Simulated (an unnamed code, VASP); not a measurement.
**Two plane-wave programs on Rh**

```xyz
1
Lattice="0.0000 1.9151 1.9151 1.9151 0.0000 1.9151 1.9151 1.9151 0.0000" Properties=species:S:1:pos:R:3 pbc="T T T"
Rh    0.0000    0.0000    0.0000
```

Alike in both runs: functional PBE; k mesh 18 × 18 × 18; occupations gaussian, width 0.1 eV; no spin polarisation.

The unnamed code relaxed the structure, and its values are those at the end. VASP's run is a single point on that final structure, the one shown.

```csv
,VASP,unnamed code
version,VASP 6.6.1,unnamed code
potentials or method,"VASP PAW PBE potentials, release 64 (Rh_pv)","scalar-relativistic, plane waves, PAW"
plane-wave cutoff (eV),520,420
valence electrons in the cell,15,17
```

```tsv
	VASP	unnamed code	unnamed code less VASP
gap on the k mesh at the Fermi level (eV)	none	none	-
pressure (GPa)	0.0	0.0	0.00
```

A gap of «none» marks a metal or a gap that the smearing closes. With one functional, cell and mesh, what is left measures potentials, basis and numerics. VASP's potentials hold 15 valence electrons a cell and the unnamed code's 17, so a difference there can come from the potentials and not from the codes.

How long it took:

- unnamed code: 1.7 s of wall time on 4 threads of an AMD EPYC 9R45 (Zen 5), started by `dft run input.yaml --threads 4 --pin off --max-ram 10240MiB --backend cpu --events-out ev --progress --plain --runs-dir out`.

Each time is that of a single run on a host shared with other jobs, which can slow it. The unnamed code's time covers its whole relaxation, of 5 steps. The unnamed code was a development build. These times show the scale of the cost.
